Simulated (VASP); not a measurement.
# Dy (Fd-3m) in VASP: a series of runs, part 2 of 2

VASP 6.6.1. Earlier steps stand in the parts before.

### Step 3. Single point, PBE, collinear spin, ferromagnetic start (volume scaled by 0.95)

File INCAR:

```
SYSTEM = Dy
ALGO = Normal
EDIFF = 1E-6
ENCUT = 520
GGA = PE
ISIF = 2
ISMEAR = -1
ISPIN = 2
LASPH = .TRUE.
LCHARG = .FALSE.
LMAXMIX = 6
LORBIT = 11
LREAL = .FALSE.
LWAVE = .FALSE.
MAGMOM = 5 5
NBANDS = 31
NELM = 150
PREC = Accurate
SIGMA = 0.05
```

File KPOINTS:

```
k-points
0
G
  9 9 9
  0 0 0
```

File POSCAR:

```
Dy
1.0
    0.0000000000      3.1649303175      3.1649303175
    3.1649303175      0.0000000000      3.1649303175
    3.1649303175      3.1649303175      0.0000000000
Dy
2
Direct
    0.0000000000      0.0000000000      0.0000000000
    0.2500000000      0.2500000000      0.2500000000
```

Potentials or basis: VASP PAW PBE potentials, release 64 (Dy).

Command:

```console
$ cat potpaw_PBE.64/Dy/POTCAR > POTCAR
$ mpirun -np 1 vasp_std > vasp.out
```

OUTCAR:

```text
SYSTEM = Dy
   EDIFF = 1E-6
   ENCUT = 520
   GGA = PE
   ISIF = 2
   ISMEAR = -1
   ISPIN = 2
   LASPH = .TRUE.
   LORBIT = 11
   LREAL = .FALSE.
   NELM = 150
   PREC = Accurate

 ion  position               nearest neighbor table
   1  0.000  0.000  0.000-   2 2.74   2 2.74   2 2.74   2 2.74
   2  0.250  0.250  0.250-   1 2.74   1 2.74   1 2.74   1 2.74

  LATTYP: Found a face centered cubic cell.
 ALAT       =     6.3298606350

  Lattice vectors:

 A1 = (   0.0000000000,   3.1649303175,   3.1649303175)
 A2 = (   3.1649303175,   0.0000000000,   3.1649303175)
 A3 = (   3.1649303175,   3.1649303175,   0.0000000000)

Analysis of symmetry for initial positions (statically):
=====================================================================
 Subroutine PRICEL returns:
 Original cell was already a primitive cell.

 Routine SETGRP: Setting up the symmetry group for a
 face centered cubic supercell.

 Subroutine GETGRP returns: Found 48 space group operations
 (whereof 24 operations were pure point group operations)
 out of a pool of 48 trial point group operations.

The static configuration has the point symmetry T_d .
 The point group associated with its full space group is O_h .

Analysis of symmetry for dynamics (positions and initial velocities):
=====================================================================
 Subroutine PRICEL returns:
 Original cell was already a primitive cell.

 Routine SETGRP: Setting up the symmetry group for a
 face centered cubic supercell.

 Subroutine GETGRP returns: Found 48 space group operations
 (whereof 24 operations were pure point group operations)
 out of a pool of 48 trial point group operations.

The dynamic configuration has the point symmetry T_d .
 The point group associated with its full space group is O_h .

[... 146 lines left out ...]
  volume of cell :       63.40
 maximum number of plane-waves:      1729
 NGX is ok and might be reduce to    36
   NGX = 17   NGY = 17   NGZ = 17

 number of electron      40.0000004 magnetization      10.9354643

 number of electron      40.0000004 magnetization       8.8321107

 Free energy of the ion-electron system (eV)
  ---------------------------------------------------
  ext. energy  EPLUGINS =         0.00000000
  ---------------------------------------------------
  free energy    TOTEN  =       -12.64569208 eV

  energy without entropy =      -12.59518270  energy(sigma->0) =      -12.62043739

 E-fermi :   2.2814     XC(G=0):  -9.9133

 val. band max:        2.2805313475   @ k =  -0.2222   0.2222   0.0000
 cond. band min:       2.2814435596   @ k =   0.4444   0.1111   0.0000
 fundamental gap:      0.0009122121
 Fermi energy:         2.2813689604

 spin component 1

 k-point     1 :       0.0000    0.0000    0.0000
  band No.  band energies     occupation
      1     -45.0636      1.00000
      2     -44.3530      1.00000
      3     -21.4371      1.00000
      4     -21.4371      1.00000
      5     -21.4371      1.00000
      6     -20.0298      1.00000
[... 805 lines left out ...]
     30       6.0205      0.00000
     31       7.3218      0.00000

 [... further k-points ...]

 spin component 2

 k-point     1 :       0.0000    0.0000    0.0000
  band No.  band energies     occupation
      1     -43.1387      1.00000
      2     -42.3469      1.00000
      3     -20.1379      1.00000
      4     -20.1379      1.00000
      5     -20.1379      1.00000
      6     -18.6119      1.00000
[... 805 lines left out ...]
     30       6.6759      0.00000
     31       7.7073      0.00000

 [... further k-points ...]
[... 5 lines left out ...]
  --------------------------------------------------------------------------------------
  -------------------------------------------------------------------------------------
  Total        0.0682243      0.0682243      0.0682243     -0.0000000     -0.0000000      0.0000000
  in kB        1.7239593      1.7239593      1.7239593     -0.0000000     -0.0000000      0.0000000
  external PRESSURE =       1.7239593 kB  Pullay stress =       0.0000000 kB

 VOLUME and BASIS-vectors are now :
 -----------------------------------------------------------------------------
  energy-cutoff  :      520.00
  volume of cell :       63.40
      direct lattice vectors                 reciprocal lattice vectors
     0.000000000  3.164930318  3.164930318    -0.157981361  0.157981361  0.157981361
     3.164930318  0.000000000  3.164930318     0.157981361 -0.157981361  0.157981361
     3.164930318  3.164930318  0.000000000     0.157981361  0.157981361 -0.157981361

 POSITION                                       TOTAL-FORCE (eV/Angst)
 -----------------------------------------------------------------------------------
      0.00000      0.00000      0.00000         0.000000      0.000000     -0.000000
      1.58247      1.58247      1.58247        -0.000000     -0.000000      0.000000
 -----------------------------------------------------------------------------------
    total drift:                                0.000000      0.000000      0.000000

  FREE ENERGIE OF THE ION-ELECTRON SYSTEM (eV)
  ---------------------------------------------------
  free  energy   TOTEN  =       -12.6456920823 eV

  energy  without entropy=      -12.5951826971  energy(sigma->0) =      -12.62043739

 total charge

# of ion       s       p       d       f       tot
--------------------------------------------------
    1        2.113   5.771   0.806   9.416  18.106
    2        2.113   5.771   0.806   9.416  18.106
--------------------------------------------------
tot          4.227  11.542   1.611  18.832  36.211

 magnetization (x)

# of ion       s       p       d       f       tot
--------------------------------------------------
    1        0.014  -0.058   0.009   4.369   4.334
    2        0.014  -0.058   0.009   4.369   4.334
--------------------------------------------------
tot          0.027  -0.116   0.019   8.739   8.668
```

OSZICAR:

```text
N       E                     dE             d eps       ncg     rms          rms(c)
DAV:   1     0.273583576471E+03    0.27358E+03   -0.13427E+04  6163   0.715E+03
DAV:   2     0.483914024993E+02   -0.22519E+03   -0.20426E+03  6189   0.512E+02
[... 15 lines left out ...]
DAV:  18    -0.126454525240E+02   -0.25347E-03   -0.34726E-04  7938   0.478E-01    0.671E-01
DAV:  19    -0.126456524445E+02   -0.19992E-03   -0.25378E-04  8206   0.254E-01    0.365E-01
DAV:  20    -0.126456903471E+02   -0.37903E-04   -0.83349E-05  8481   0.897E-02    0.257E-01
DAV:  21    -0.126456941880E+02   -0.38409E-05   -0.27672E-05  6658   0.130E-01    0.158E-01
DAV:  22    -0.126456926269E+02    0.15612E-05   -0.20515E-05  7527   0.113E-01    0.848E-02
DAV:  23    -0.126456920823E+02    0.54458E-06   -0.61450E-06  6044   0.346E-02
   1 F= -.12645692E+02 E0= -.12620437E+02  d E =-.505094E-01  mag=     8.8324
```

stdout:

```text
POSCAR found type information on POSCAR Dy
 POSCAR found :  1 types and       2 ions
 scaLAPACK will be used
 LDA part: xc-table for (Slater+PW92), standard interpolation
 POSCAR, INCAR and KPOINTS ok, starting setup
 FFT: planning ... GRIDC
 FFT: planning ... GRID_SOFT
 FFT: planning ... GRID
 WAVECAR not read
 entering main loop
```

Wall time 2.9 min (1 thread of Intel Xeon 6975P-C (Granite Rapids), shared host); peak memory 0.31 GiB.

Results:

```
Free energy                                           : -12.6457 eV
Pressure                                              : 0.2 GPa
Net moment                                            : 8.83 μB per cell
Site moments                                          : Dy +4.33 μB
Valence electrons inside the program's atomic spheres : Dy 18.11
```

Caveat: the magnetic or orbital state may not be the lowest; spin-orbit coupling is left out, which moves the levels of the heavy elements.
